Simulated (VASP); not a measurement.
Write the native input for VASP 6.6.1 that does the following.

```
Task                   : single point
Functional             : PBE
Potentials or basis    : VASP PAW PBE potentials, release 64 (Si, Ge_d)
Cutoff                 : 500 eV
k mesh                 : 2 × 5 × 5
Occupations            : gaussian, width 0.2 eV
Spin                   : no spin polarisation
Dipole correction      : no
Further INCAR settings : ALGO = Normal; EDIFF = 1e-06; NBANDS = 28
```

The structure of Si6Ge lies in POSCAR:

```
Si6Ge
1.0
    7.7249893053      0.0000000000      0.0000000000
    0.0000000000      3.7885127793      2.1899792266
    0.0000000000     -3.7885127793      2.1899792266
Si Ge
6 1
Direct
    0.8308576327      0.1750335830      0.5085743870
    0.1691423673      0.5085743870      0.1750335830
    0.8308576327      0.5085743870      0.1750335830
    0.1691423673      0.1750335830      0.5085743870
    0.5000000000      0.5079791841      0.1747378682
    0.5000000000      0.1747378682      0.5079791841
    0.5000000000      0.8414469777      0.8414469777
```

The cell was generated, and may not be a known phase.

These files were run (other wordings do the same):

INCAR

```
SYSTEM = Si6Ge
PREC = Accurate
ENCUT = 500
EDIFF = 1E-6
ISMEAR = 0
SIGMA = 0.2
LREAL = .FALSE.
LASPH = .TRUE.
NELM = 120
ALGO = Normal
ISIF = 2
LWAVE = .FALSE.
LCHARG = .FALSE.
GGA = PE
NBANDS = 28
GGA_COMPAT = .FALSE.
```

KPOINTS

```
regular mesh
0
G
  2 5 5
  0 0 0
```

Potentials or basis: VASP PAW PBE potentials, release 64 (Si, Ge_d).

Run with:

```sh
$ cat potpaw_PBE.64/Si/POTCAR potpaw_PBE.64/Ge_d/POTCAR > POTCAR
$ mpirun -np 1 vasp_std > vasp.out
```

Results of the run:

| Property | Result |
| --- | --- |
| Pressure | 0.0 GPa |
| Largest force | 0.008 eV/Å |
| Band gap on the k mesh | zero (bands 19 and 20 overlap by 2.66 eV) |

Caveat: the k points lie up to 0.41 Å⁻¹ apart, too coarse for converged energies and pressures of a metal.

Run time: 52 s on 1 thread of Intel Xeon 8481C (shared host), peak memory 0.24 GiB.
